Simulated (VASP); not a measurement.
# CdTe in VASP: further runs

Runs on CdTe. Level: PBE. Tasks: single point.

Program: VASP 6.6.1. These are calculated values, not measurements. Logs are shortened: lines on timing, memory, paths and dates and some standing lists are left out, and cuts for length are marked.

## Step 1: The cell of the first run

The structure is cubic, space group F-43m (No. 216). The conventional cell has a = 6.560 Å, b = 6.560 Å, c = 6.560 Å, α = 90.00°, β = 90.00°, γ = 90.00°. Within 3.7 Å of Cd (site symmetry -43m) lie 4 Te at 2.84 Å. Te (site symmetry -43m) has 4 Cd at 2.84 Å within 3.7 Å.

## Step 2: Single point, PBE

Contents of INCAR:

```
SYSTEM = CdTe
PREC = Accurate
ENCUT = 520
EDIFF = 1E-6
ISMEAR = -1
SIGMA = 0.02
LREAL = .False.
LASPH = .True.
NELM = 100
ALGO = Normal
ISIF = 2
LWAVE = .False.
LCHARG = .False.
GGA = PE
NBANDS = 16
```

Contents of KPOINTS:

```
regular mesh
0
Gamma
  6 6 6
  0 0 0
```

Contents of POSCAR:

```
CdTe
1.0
    0.0000000000      3.2799551159      3.2799551159
    3.2799551159      0.0000000000      3.2799551159
    3.2799551159      3.2799551159      0.0000000000
Cd Te
1 1
Direct
    0.0000000000      0.0000000000      0.0000000000
    0.2500000000      0.2500000000      0.2500000000
```

Potentials or basis: VASP PAW PBE potentials, release 64 (Cd, Te).

Launch:

```sh
> cat potpaw_PBE.64/Cd/POTCAR potpaw_PBE.64/Te/POTCAR > POTCAR
> mpirun -np 1 vasp_std > vasp.out
```

OUTCAR:

```text
SYSTEM = CdTe
   PREC = Accurate
   ENCUT = 520
   EDIFF = 1E-6
   ISMEAR = -1
   LREAL = .False.
   LASPH = .True.
   NELM = 100
   ISIF = 2
   GGA = PE

 ion  position               nearest neighbor table
   1  0.000  0.000  0.000-   2 2.84   2 2.84   2 2.84   2 2.84
   2  0.250  0.250  0.250-   1 2.84   1 2.84   1 2.84   1 2.84

  LATTYP: Found a face centered cubic cell.
 ALAT       =     6.5599102318

  Lattice vectors:

 A1 = (   0.0000000000,   3.2799551159,   3.2799551159)
 A2 = (   3.2799551159,   0.0000000000,   3.2799551159)
 A3 = (   3.2799551159,   3.2799551159,   0.0000000000)

Analysis of symmetry for initial positions (statically):
=====================================================================
 Subroutine PRICEL returns:
 Original cell was already a primitive cell.

 Routine SETGRP: Setting up the symmetry group for a
 face centered cubic supercell.

 Subroutine GETGRP returns: Found 24 space group operations
 (whereof 24 operations were pure point group operations)
 out of a pool of 48 trial point group operations.

The static configuration has the point symmetry T_d .

Analysis of symmetry for dynamics (positions and initial velocities):
=====================================================================
 Subroutine PRICEL returns:
 Original cell was already a primitive cell.

 Routine SETGRP: Setting up the symmetry group for a
 face centered cubic supercell.

 Subroutine GETGRP returns: Found 24 space group operations
 (whereof 24 operations were pure point group operations)
 out of a pool of 48 trial point group operations.

The dynamic configuration has the point symmetry T_d .

 Subroutine INISYM returns: Found 24 space group operations
 (whereof 24 operations are pure point group operations),
 and found     1 'primitive' translations

----------------------------------------------------------------------------------------

                                     Primitive cell

  volume of cell :      70.5722

  direct lattice vectors                    reciprocal lattice vectors
     0.000000000  3.279955116  3.279955116    -0.152441110  0.152441110  0.152441110
     3.279955116  0.000000000  3.279955116     0.152441110 -0.152441110  0.152441110
     3.279955116  3.279955116  0.000000000     0.152441110  0.152441110 -0.152441110

  length of vectors
     4.638557009  4.638557009  4.638557009     0.264035748  0.264035748  0.264035748

  position of ions in fractional coordinates (direct lattice)
     0.000000000  0.000000000  0.000000000
     0.250000000  0.250000000  0.250000000

  ion indices of the primitive-cell ions
   primitive index   ion index
                 1           1
                 2           2

----------------------------------------------------------------------------------------

 KPOINTS: regular mesh

Automatic generation of k-mesh.
 Grid dimensions read from file:
 generate k-points for:    6    6    6

 Generating k-lattice:

  Cartesian coordinates                     Fractional coordinates (reciprocal lattice)
    -0.025406852  0.025406852  0.025406852     0.166666667  0.000000000  0.000000000
     0.025406852 -0.025406852  0.025406852     0.000000000  0.166666667  0.000000000
     0.025406852  0.025406852 -0.025406852     0.000000000  0.000000000  0.166666667

  Length of vectors
     0.044005958  0.044005958  0.044005958

  Shift w.r.t. Gamma in fractional coordinates (k-lattice)
     0.000000000  0.000000000  0.000000000

 Subroutine IBZKPT returns following result:
 ===========================================

 Found     16 irreducible k-points:

 Following reciprocal coordinates:
            Coordinates               Weight
  0.000000  0.000000  0.000000      1.000000
  0.166667  0.000000  0.000000      8.000000
  0.333333  0.000000  0.000000      8.000000
  0.500000  0.000000  0.000000      4.000000
  0.166667  0.166667  0.000000      6.000000
  0.333333  0.166667  0.000000     24.000000
[... 8 lines left out ...]
 -0.333333  0.333333  0.166667     24.000000
 -0.333333  0.500000  0.166667     12.000000
   k-points           NKPTS =     16   k-points in BZ     NKDIM =     16   number of bands    NBANDS=     16
   number of dos      NEDOS =    301   number of ions     NIONS =      2
   total plane-waves  NPLWV =  46656
   dimension x,y,z NGX =    36 NGY =   36 NGZ =   36
   dimension x,y,z NGXF=    72 NGYF=   72 NGZF=   72
   ions per type =               1   1
   NGX,Y,Z   is equivalent  to a cutoff of  12.90, 12.90, 12.90 a.u.
   NGXF,Y,Z  is equivalent  to a cutoff of  25.80, 25.80, 25.80 a.u.
 SYSTEM =  CdTe
   PREC   = accura    normal or accurate (medium, high low for compatibility)
   ISTART =      0    job   : 0-new  1-cont  2-samecut
   ICHARG =      2    charge: 1-file 2-atom 10-const
   ISPIN  =      1    spin polarized calculation?
   LNONCOLLINEAR =      F non collinear calculations
   LSORBIT =      F    spin-orbit coupling
   LASPH  =      T    aspherical Exc in radial PAW
   ENCUT  =  520.0 eV  38.22 Ry    6.18 a.u.   8.62  8.62  8.62*2*pi/ulx,y,z
   NELM   =    100;   NELMIN=  2; NELMDL= -5     # of ELM steps
   EDIFF  = 0.1E-05   stopping-criterion for ELM
   LREAL  =      F    real-space projection
   EDIFFG = 0.1E-04   stopping-criterion for IOM
   NSW    =      0    number of steps for IOM
   IBRION =     -1    ionic relax: 0-MD 1-quasi-New 2-CG
   NFREE  =      0    steps in history (QN), initial steepest desc. (CG)
   ISIF   =      2    stress and relaxation
   ISYM   =      2    0-nonsym 1-usesym 2-fastsym
   POTIM  = 0.5000    time-step for ionic-motion
   TEBEG  =    0.0;   TEEND  =   0.0 temperature during run
   PSTRESS=    0.0 pullay stress
   NELECT =      18.0000    total number of electrons
   NUPDOWN=      -1.0000    fix difference up-down
   EMIN   =  10.00;   EMAX   =-10.00  energy-range for DOS
   EFERMI =   0.00;   METHOD = LEGACY
   ISMEAR =    -1;   SIGMA  =   0.02  broadening in eV -4-tet -1-fermi 0-gaus
   EFERMI_NEDOS =   21; number of points for ismear=-14 and -15
   IALGO  =     38    algorithm
   IMIX   =      4    mixing-type and parameters
     AMIX     =   0.40;   BMIX     =  1.00
     AMIX_MAG =   1.60;   BMIX_MAG =  1.00
  volume/ion in A,a.u.               =      35.29       238.12
  Fermi-wavevector in a.u.,A,eV,Ry     =   1.038216  1.961944 14.665621  1.077893
  Thomas-Fermi vector in A             =   2.172690
   LORBIT       =      0    0 simple, 1 ext, 2 COOP (PROOUT), +10 PAW based schemes
   GGA     = PE    functional components
   LHFCALC =     F    Hartree Fock is set to
   AEXX    =    0.0000 exact exchange contribution
   IVDW    =     0    specifies the selected vdW correction
   LEPSILON=     F    determine dielectric tensor
   LRPA    =     F    only Hartree local field effects (RPA)
 non-spin polarized calculation
  energy-cutoff  :      520.00
  volume of cell :       70.57
 maximum number of plane-waves:      1917
 NGX is ok and might be reduce to    36
   NGX = 17   NGY = 17   NGZ = 17

 number of electron      18.0000006 magnetization

 Free energy of the ion-electron system (eV)
  ---------------------------------------------------
  ext. energy  EPLUGINS =         0.00000000
  ---------------------------------------------------
  free energy    TOTEN  =        -4.79981618 eV

  energy without entropy =       -4.79981618  energy(sigma->0) =       -4.79981618

 E-fermi :   2.3679     XC(G=0):  -8.4232

 val. band max:        2.0266475010   @ k =   0.0000   0.0000   0.0000
 cond. band min:       2.6866561319   @ k =   0.0000   0.0000   0.0000
 fundamental gap:      0.6600086309
 Fermi energy:         2.3678788603

 k-point     1 :       0.0000    0.0000    0.0000
  band No.  band energies     occupation
      1      -8.9448      2.00000
      2      -6.1445      2.00000
      3      -6.1445      2.00000
      4      -6.1445      2.00000
      5      -5.9102      2.00000
      6      -5.9102      2.00000
[... 8 lines left out ...]
     15      11.3190      0.00000
     16      11.3190      0.00000

 k-point     2 :       0.1667    0.0000    0.0000
  band No.  band energies     occupation
      1      -8.8534      2.00000
      2      -6.1278      2.00000
      3      -6.1278      2.00000
      4      -6.0646      2.00000
      5      -5.9112      2.00000
      6      -5.9112      2.00000
[... 8 lines left out ...]
     15      10.4828      0.00000
     16      10.4828      0.00000

 k-point     3 :       0.3333    0.0000    0.0000
  band No.  band energies     occupation
      1      -8.6711      2.00000
      2      -6.0989      2.00000
      3      -6.0989      2.00000
      4      -5.9075      2.00000
      5      -5.9075      2.00000
      6      -5.8061      2.00000
[... 8 lines left out ...]
     15      10.8669      0.00000
     16      10.8669      0.00000

 k-point     4 :       0.5000    0.0000    0.0000
  band No.  band energies     occupation
      1      -8.5820      2.00000
      2      -6.0876      2.00000
      3      -6.0876      2.00000
      4      -5.9021      2.00000
      5      -5.9021      2.00000
      6      -5.5860      2.00000
[... 8 lines left out ...]
     15      12.2466      0.00000
     16      12.2466      0.00000

 k-point     5 :       0.1667    0.1667    0.0000
  band No.  band energies     occupation
      1      -8.8232      2.00000
      2      -6.1107      2.00000
      3      -6.1107      2.00000
      4      -6.0638      2.00000
      5      -5.9170      2.00000
      6      -5.9033      2.00000
[... 8 lines left out ...]
     15      11.1331      0.00000
     16      11.5581      0.00000

 k-point     6 :       0.3333    0.1667    0.0000
  band No.  band energies     occupation
      1      -8.6724      2.00000
      2      -6.0879      2.00000
      3      -6.0782      2.00000
      4      -5.9516      2.00000
      5      -5.8980      2.00000
      6      -5.8319      2.00000
[... 8 lines left out ...]
     15      11.7157      0.00000
     16      11.7564      0.00000

 k-point     7 :       0.5000    0.1667    0.0000
  band No.  band energies     occupation
      1      -8.5549      2.00000
      2      -6.0745      2.00000
      3      -6.0642      2.00000
      4      -5.9239      2.00000
      5      -5.8994      2.00000
      6      -5.5620      2.00000
[... 8 lines left out ...]
     15      11.9573      0.00000
     16      12.3281      0.00000

 k-point     8 :      -0.3333    0.1667    0.0000
  band No.  band energies     occupation
      1      -8.5838      2.00000
      2      -6.0769      2.00000
      3      -6.0755      2.00000
      4      -5.9130      2.00000
      5      -5.9116      2.00000
      6      -5.6352      2.00000
[... 8 lines left out ...]
     15      11.1526      0.00000
     16      12.2983      0.00000

 k-point     9 :      -0.1667    0.1667    0.0000
  band No.  band energies     occupation
      1      -8.7321      2.00000
      2      -6.1087      2.00000
      3      -6.0955      2.00000
      4      -5.9466      2.00000
      5      -5.9186      2.00000
      6      -5.8861      2.00000
[... 8 lines left out ...]
     15      10.9478      0.00000
     16      11.7166      0.00000

 k-point    10 :       0.3333    0.3333    0.0000
  band No.  band energies     occupation
      1      -8.5848      2.00000
      2      -6.0379      2.00000
      3      -6.0379      2.00000
      4      -5.9867      2.00000
      5      -5.8895      2.00000
      6      -5.7238      2.00000
[... 8 lines left out ...]
     15      12.2183      0.00000
     16      13.8509      0.00000

 k-point    11 :       0.5000    0.3333    0.0000
  band No.  band energies     occupation
      1      -8.4997      2.00000
      2      -6.0351      2.00000
      3      -6.0190      2.00000
      4      -5.9672      2.00000
      5      -5.8903      2.00000
      6      -5.5004      2.00000
[... 8 lines left out ...]
     15      12.6087      0.00000
     16      13.3219      0.00000

 k-point    12 :      -0.3333    0.3333    0.0000
  band No.  band energies     occupation
      1      -8.5001      2.00000
      2      -6.0527      2.00000
      3      -6.0361      2.00000
      4      -5.9338      2.00000
      5      -5.9055      2.00000
      6      -5.4481      2.00000
[... 8 lines left out ...]
     15      10.9838      0.00000
     16      14.1203      0.00000

 k-point    13 :       0.5000    0.5000    0.0000
  band No.  band energies     occupation
      1      -8.4716      2.00000
      2      -5.9998      2.00000
      3      -5.9984      2.00000
      4      -5.9984      2.00000
      5      -5.8826      2.00000
      6      -5.4585      2.00000
[... 8 lines left out ...]
     15      12.7730      0.00000
     16      13.4668      0.00000

 k-point    14 :       0.5000    0.3333    0.1667
  band No.  band energies     occupation
      1      -8.5560      2.00000
      2      -6.0588      2.00000
      3      -6.0514      2.00000
      4      -5.9455      2.00000
      5      -5.8986      2.00000
      6      -5.6124      2.00000
[... 8 lines left out ...]
     15      12.1903      0.00000
     16      13.2830      0.00000

 k-point    15 :      -0.3333    0.3333    0.1667
  band No.  band energies     occupation
      1      -8.5001      2.00000
      2      -6.0515      2.00000
      3      -6.0385      2.00000
      4      -5.9314      2.00000
      5      -5.9069      2.00000
      6      -5.4476      2.00000
[... 8 lines left out ...]
     15      12.4083      0.00000
     16      13.0763      0.00000

 k-point    16 :      -0.3333    0.5000    0.1667
  band No.  band energies     occupation
      1      -8.4727      2.00000
      2      -6.0265      2.00000
      3      -6.0249      2.00000
      4      -5.9521      2.00000
      5      -5.8982      2.00000
      6      -5.4048      2.00000
[... 8 lines left out ...]
     15      12.9443      0.00000
     16      13.2704      0.00000

------------------------ aborting loop because EDIFF is reached ----------------------------------------

  FORCE on cell =-STRESS in cart. coord.  units (eV):
  Direction    XX          YY          ZZ          XY          YZ          ZX
  --------------------------------------------------------------------------------------
  -------------------------------------------------------------------------------------
  Total        0.4992600      0.4992600      0.4992600     -0.0000000      0.0000000      0.0000000
  in kB       11.3345343     11.3345343     11.3345343     -0.0000000      0.0000000      0.0000000
  external PRESSURE =      11.3345343 kB  Pullay stress =       0.0000000 kB

 VOLUME and BASIS-vectors are now :
 -----------------------------------------------------------------------------
  energy-cutoff  :      520.00
  volume of cell :       70.57
      direct lattice vectors                 reciprocal lattice vectors
     0.000000000  3.279955116  3.279955116    -0.152441110  0.152441110  0.152441110
     3.279955116  0.000000000  3.279955116     0.152441110 -0.152441110  0.152441110
     3.279955116  3.279955116  0.000000000     0.152441110  0.152441110 -0.152441110

 POSITION                                       TOTAL-FORCE (eV/Angst)
 -----------------------------------------------------------------------------------
      0.00000      0.00000      0.00000        -0.000000     -0.000000     -0.000000
      1.63998      1.63998      1.63998         0.000000      0.000000      0.000000
 -----------------------------------------------------------------------------------
    total drift:                               -0.000000     -0.000000     -0.000000

  FREE ENERGIE OF THE ION-ELECTRON SYSTEM (eV)
  ---------------------------------------------------
  free  energy   TOTEN  =        -4.7998161835 eV

  energy  without entropy=       -4.7998161827  energy(sigma->0) =       -4.79981618
```

Run time: 20 s. Hardware: 1 thread of Intel Xeon 6975P-C, shared host; peak memory 0.21 GiB.

What came out:

```
Free energy            : -4.7998 eV
Pressure               : 1.1 GPa
Band gap on the k mesh : 0.66 eV, direct
```

Levels at points of the mesh, in eV from the valence-band top:
```tsv
k point	band 7	band 8	band 9	band 10	band 11	band 12
(0.00, 0.00, 0.00)	0.00	0.00	0.00	0.66	4.62	4.62
(0.50, 0.00, 0.00)	-4.22	-0.72	-0.72	1.78	5.20	5.20
(0.50, 0.50, 0.00)	-4.14	-1.74	-1.74	2.67	2.68	8.65
```

Caveat: spin-orbit coupling is left out, which moves the levels of the heavy elements.

[end of part 1 of 2]
